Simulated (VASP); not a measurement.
# Tl (C2/c) in VASP: notebook

The runs below take Tl through single point, with PBEsol.

Program: VASP 6.6.1. These are calculated values, not measurements. Logs are shortened: lines on timing, memory, paths and dates and some standing lists are left out, and cuts for length are marked.

## (1) The cell of the first run

It takes space group C2/c (No. 15, monoclinic). The conventional cell has a = 3.127 Å, b = 10.861 Å, c = 3.302 Å, α = 90.00°, β = 116.07°, γ = 90.00°. Tl (site symmetry 2) has 14 Tl at 3.13 to 3.93 Å within 4.1 Å.

## (2) Single point, PBEsol (25.18 Å³/atom)

Input file INCAR:

```
PREC = Accurate
ENCUT = 520
EDIFF = 1E-6
ISMEAR = -1
SIGMA = 0.1
LREAL = F
LASPH = T
NELM = 80
ALGO = Normal
ISIF = 2
LWAVE = F
LCHARG = F
GGA = PS
NBANDS = 20
```

Input file KPOINTS:

```
regular mesh
0
Gamma
  13 13 11
```

Input file POSCAR:

```
Tl
1.0
   -3.8575421982      3.8221002454      1.5630600184
    3.8221002454     -3.8575421982      1.5630600184
    2.1157766877      2.1157766877     -1.6279720198
Tl
2
Direct
    0.9987959184      0.0012040816      0.0000000000
    0.7512040816      0.2487959184      0.5000000000
```

Potentials or basis: VASP PAW PBE potentials, release 64 (Tl_d).

The run is started by

```
$ cat potpaw_PBE.64/Tl_d/POTCAR > POTCAR
$ mpirun -np 1 vasp_std > vasp.out
```

OUTCAR:

```text
PREC = Accurate
   ENCUT = 520
   EDIFF = 1E-6
   ISMEAR = -1
   LREAL = F
   LASPH = T
   NELM = 80
   ISIF = 2
   GGA = PS

 ion  position               nearest neighbor table
   1  0.999  0.001  0.000-   2 3.18   2 3.18   2 3.20   2 3.20   2 3.83   2 3.83   2 3.93   2 3.93

   2  0.751  0.249  0.500-   1 3.18   1 3.18   1 3.20   1 3.20   1 3.83   1 3.83   1 3.93   1 3.93

  Warning from LATTYP: Got some problem with cell dimensions!
  Tried to take original basis but could not verify dimensions!
  LATTYP: Found a base centered monoclinic cell.
 ALAT       =     3.1265218292
 B/A-ratio  =     3.4737177897
 C/A-ratio  =     1.0559720790
 COS(beta)  =    -0.4394311239

  Lattice vectors:

 A1 = (   3.8575421982,  -3.8221002454,  -1.5630600184)
 A2 = (  -3.8221002454,   3.8575421982,  -1.5630600184)
 A3 = (   2.0803347349,   2.0803347349,   1.4981480170)

Analysis of symmetry for initial positions (statically):
=====================================================================
 Subroutine PRICEL returns:
 Original cell was already a primitive cell.

 Routine SETGRP: Setting up the symmetry group for a
 base centered monoclinic supercell.

 Subroutine GETGRP returns: Found  4 space group operations
 (whereof  2 operations were pure point group operations)
 out of a pool of  4 trial point group operations.

The static configuration has the point symmetry C_2 .
 The point group associated with its full space group is C_2h.

Analysis of symmetry for dynamics (positions and initial velocities):
=====================================================================
 Subroutine PRICEL returns:
 Original cell was already a primitive cell.

 Routine SETGRP: Setting up the symmetry group for a
 base centered monoclinic supercell.

 Subroutine GETGRP returns: Found  4 space group operations
 (whereof  2 operations were pure point group operations)
 out of a pool of  4 trial point group operations.

The dynamic configuration has the point symmetry C_2 .
 The point group associated with its full space group is C_2h.

 Subroutine INISYM returns: Found  4 space group operations
 (whereof  2 operations are pure point group operations),
 and found     1 'primitive' translations

----------------------------------------------------------------------------------------

                                     Primitive cell
[... 85 lines left out ...]
   ISPIN  =      1    spin polarized calculation?
   LNONCOLLINEAR =      F non collinear calculations
   LSORBIT =      F    spin-orbit coupling
   LASPH  =      T    aspherical Exc in radial PAW
   ENCUT  =  520.0 eV  38.22 Ry    6.18 a.u.  10.51 10.51  6.33*2*pi/ulx,y,z
   NELM   =     80;   NELMIN=  2; NELMDL= -5     # of ELM steps
   EDIFF  = 0.1E-05   stopping-criterion for ELM
   LREAL  =      F    real-space projection
   EDIFFG = 0.1E-04   stopping-criterion for IOM
   NSW    =      0    number of steps for IOM
   IBRION =     -1    ionic relax: 0-MD 1-quasi-New 2-CG
   NFREE  =      0    steps in history (QN), initial steepest desc. (CG)
   ISIF   =      2    stress and relaxation
   ISYM   =      2    0-nonsym 1-usesym 2-fastsym
   POTIM  = 0.5000    time-step for ionic-motion
   TEBEG  =    0.0;   TEEND  =   0.0 temperature during run
   PSTRESS=    0.0 pullay stress
   NELECT =      26.0000    total number of electrons
   NUPDOWN=      -1.0000    fix difference up-down
   EMIN   =  10.00;   EMAX   =-10.00  energy-range for DOS
   EFERMI =   0.00;   METHOD = LEGACY
   ISMEAR =    -1;   SIGMA  =   0.10  broadening in eV -4-tet -1-fermi 0-gaus
   EFERMI_NEDOS =   21; number of points for ismear=-14 and -15
   IALGO  =     38    algorithm
   IMIX   =      4    mixing-type and parameters
     AMIX     =   0.40;   BMIX     =  1.00
     AMIX_MAG =   1.60;   BMIX_MAG =  1.00
  volume/ion in A,a.u.               =      25.18       169.89
  Fermi-wavevector in a.u.,A,eV,Ry     =   1.313395  2.481958 23.470154  1.725008
  Thomas-Fermi vector in A             =   2.443721
   LORBIT       =      0    0 simple, 1 ext, 2 COOP (PROOUT), +10 PAW based schemes
   GGA     = PS    functional components
   LHFCALC =     F    Hartree Fock is set to
   AEXX    =    0.0000 exact exchange contribution
   IVDW    =     0    specifies the selected vdW correction
   LEPSILON=     F    determine dielectric tensor
   LRPA    =     F    only Hartree local field effects (RPA)
 non-spin polarized calculation
  energy-cutoff  :      520.00
  volume of cell :       50.35
 maximum number of plane-waves:      1379
 NGX is ok and might be reduce to    42

 number of electron      25.9999998 magnetization

 Free energy of the ion-electron system (eV)
  ---------------------------------------------------
  ext. energy  EPLUGINS =         0.00000000
  ---------------------------------------------------
  free energy    TOTEN  =        -5.10240118 eV

  energy without entropy =       -5.07106366  energy(sigma->0) =       -5.08673242

 E-fermi :   7.7841     XC(G=0): -11.0154

 val. band max:        7.7777401081   @ k =   0.3077   0.0000   0.0000
 cond. band min:       7.7908184752   @ k =   0.0769   0.0000   0.2727
 fundamental gap:      0.0130783671
 Fermi energy:         7.7840723196

 k-point     1 :       0.0000    0.0000    0.0000
  band No.  band energies     occupation
      1      -4.3022      2.00000
      2      -4.2126      2.00000
      3      -4.1242      2.00000
      4      -3.8534      2.00000
      5      -3.8520      2.00000
      6      -3.6919      2.00000
[... 541 lines left out ...]
     19      16.9011      0.00000
     20      17.7722      0.00000

 [... further k-points ...]

------------------------ aborting loop because EDIFF is reached ----------------------------------------

  FORCE on cell =-STRESS in cart. coord.  units (eV):
  Direction    XX          YY          ZZ          XY          YZ          ZX
  --------------------------------------------------------------------------------------
  -------------------------------------------------------------------------------------
  Total        1.9263627      1.9263627      2.2474896     -0.0815975      0.0592588      0.0592588
  in kB       61.2967349     61.2967349     71.5149726     -2.5964262      1.8856112      1.8856122
  external PRESSURE =      64.7028141 kB  Pullay stress =       0.0000000 kB

 VOLUME and BASIS-vectors are now :
 -----------------------------------------------------------------------------
  energy-cutoff  :      520.00
  volume of cell :       50.35
      direct lattice vectors                 reciprocal lattice vectors
    -3.857542198  3.822100245  1.563060018     0.059042778  0.189257173  0.322700416
     3.822100245 -3.857542198  1.563060018     0.189257173  0.059042778  0.322700416
     2.115776688  2.115776688 -1.627972020     0.238399506  0.238399506  0.005405643

 POSITION                                       TOTAL-FORCE (eV/Angst)
 -----------------------------------------------------------------------------------
     -3.84830      3.81285      1.56306        -0.037631      0.037631      0.000000
     -0.88899      2.96932      0.74907         0.037631     -0.037631     -0.000000
 -----------------------------------------------------------------------------------
    total drift:                                0.000000     -0.000000     -0.000000

  FREE ENERGIE OF THE ION-ELECTRON SYSTEM (eV)
  ---------------------------------------------------
  free  energy   TOTEN  =        -5.1024011838 eV

  energy  without entropy=       -5.0710636585  energy(sigma->0) =       -5.08673242
```

OSZICAR:

```text
N       E                     dE             d eps       ncg     rms          rms(c)
DAV:   1     0.133127792754E+03    0.13313E+03   -0.14169E+04 20552   0.124E+03
DAV:   2    -0.279255174832E+01   -0.13592E+03   -0.13342E+03 21960   0.285E+02
DAV:   3    -0.519340024077E+01   -0.24008E+01   -0.23940E+01 23396   0.344E+01
DAV:   4    -0.520680648653E+01   -0.13406E-01   -0.13405E-01 21872   0.289E+00
DAV:   5    -0.520697810656E+01   -0.17162E-03   -0.17162E-03 23300   0.336E-01    0.484E+00
DAV:   6    -0.511973870501E+01    0.87239E-01   -0.13658E-01 21788   0.314E+00    0.326E+00
DAV:   7    -0.510411907003E+01    0.15620E-01   -0.64742E-02 22252   0.214E+00    0.925E-01
DAV:   8    -0.510239624800E+01    0.17228E-02   -0.74027E-03 21536   0.676E-01    0.675E-02
DAV:   9    -0.510239927883E+01   -0.30308E-05   -0.44950E-05 23280   0.558E-02    0.162E-02
DAV:  10    -0.510240101435E+01   -0.17355E-05   -0.31870E-06 19580   0.161E-02    0.236E-03
DAV:  11    -0.510240118379E+01   -0.16945E-06   -0.88724E-07 12332   0.751E-03
   1 F= -.51024012E+01 E0= -.50867324E+01  d E =-.313375E-01
```

stdout:

```text
POSCAR found type information on POSCAR Tl
 POSCAR found :  1 types and       2 ions
 scaLAPACK will be used
 -----------------------------------------------------------------------------
|                                                                             |
|                                                                             |
|     You enforced a specific xc type in the INCAR file but a different       |
|     I HOPE YOU KNOW WHAT YOU ARE DOING!                                     |
|                                                                             |
 -----------------------------------------------------------------------------

 LDA part: xc-table for (Slater+PW92), standard interpolation
 POSCAR, INCAR and KPOINTS ok, starting setup
 FFT: planning ... GRIDC
 FFT: planning ... GRID_SOFT
 FFT: planning ... GRID
 WAVECAR not read
 entering main loop
```

Run time: 17 min. Hardware: 1 thread of Intel Xeon 8259CL, shared host; peak memory 0.53 GiB.

What came out:

```
Free energy            : -5.1024 eV
Pressure               : 6.5 GPa
Largest force          : 0.053 eV/Å
Band gap on the k mesh : zero (bands 13 and 14 overlap by 7.01 eV)
```

Forces on the atoms (eV/Å):
```
Tl  -0.038  0.038  0.000
Tl   0.038 -0.038  0.000
```

Stress tensor (GPa, compression positive):
```
 6.13 -0.26  0.19
-0.26  6.13  0.19
 0.19  0.19  7.15
```

Levels at points of the mesh, in eV from the Fermi level:
| k point | band 10 | band 11 | band 12 | band 13 | band 14 | band 15 | band 16 | band 17 |
| --- | --- | --- | --- | --- | --- | --- | --- | --- |
| (0.00, 0.00, 0.00) | -10.99 | -10.99 | -5.40 | -3.54 | 7.47 | 10.86 | 11.24 | 11.33 |

Caveat: the cell stands under pressure; the PAW data sets were made with another functional, which shifts forces and pressure a little; spin-orbit coupling is left out, which moves the levels of the heavy elements.

## (3) Single point, PBEsol (26.32 Å³/atom)

This run uses another cell than the first one, of 26.32 Å³/atom.

Input file INCAR:

```
PREC = Accurate ; ENCUT = 520
EDIFF = 1E-6 ; ISMEAR = -1
SIGMA = 0.1 ; LREAL = False
LASPH = True ; NELM = 60
ALGO = Normal ; ISIF = 2
LWAVE = False ; LCHARG = True
GGA = PS ; LELF = True
LVHAR = True ; NBANDS = 20
```

KPOINTS is that of step 2.

Input file POSCAR:

```
Tl
1.0
   -3.9151259445      3.8791549293      1.5863927124
    3.8791549293     -3.9151259445      1.5863927124
    2.1473601006      2.1473601006     -1.6522736925
Tl
2
Direct
    0.9987959184      0.0012040816      0.0000000000
    0.7512040816      0.2487959184      0.5000000000
```

Potentials or basis: VASP PAW PBE potentials, release 64 (Tl_d).

The run is started by

```
$ cat potpaw_PBE.64/Tl_d/POTCAR > POTCAR
$ mpirun -np 1 vasp_std > vasp.out
```

It took 19 min on 1 thread of Intel Xeon 8259CL, shared host; peak memory 0.56 GiB.

Results (log left out):

```yaml
Free_energy: -5.1759 eV
Pressure: 3.7 GPa
Largest_force: 0.041 eV/Å
Band_gap_on_the_k_mesh: zero (bands 13 and 14 overlap by 6.65 eV)
```

Forces on the atoms (eV/Å):
```
Tl  -0.029  0.029  0.000
Tl   0.029 -0.029  0.000
```

Stress tensor (GPa, compression positive):
```
 3.43 -0.21  0.14
-0.21  3.43  0.14
 0.14  0.14  4.29
```

Levels at points of the mesh, in eV from the Fermi level:
```csv
k point,band 11,band 12,band 13,band 14,band 15,band 16
"(0.00, 0.00, 0.00)",-10.64,-5.42,-3.32,7.27,10.56,10.88
```

Caveat: the cell stands under pressure; the PAW data sets were made with another functional, which shifts forces and pressure a little; spin-orbit coupling is left out, which moves the levels of the heavy elements.
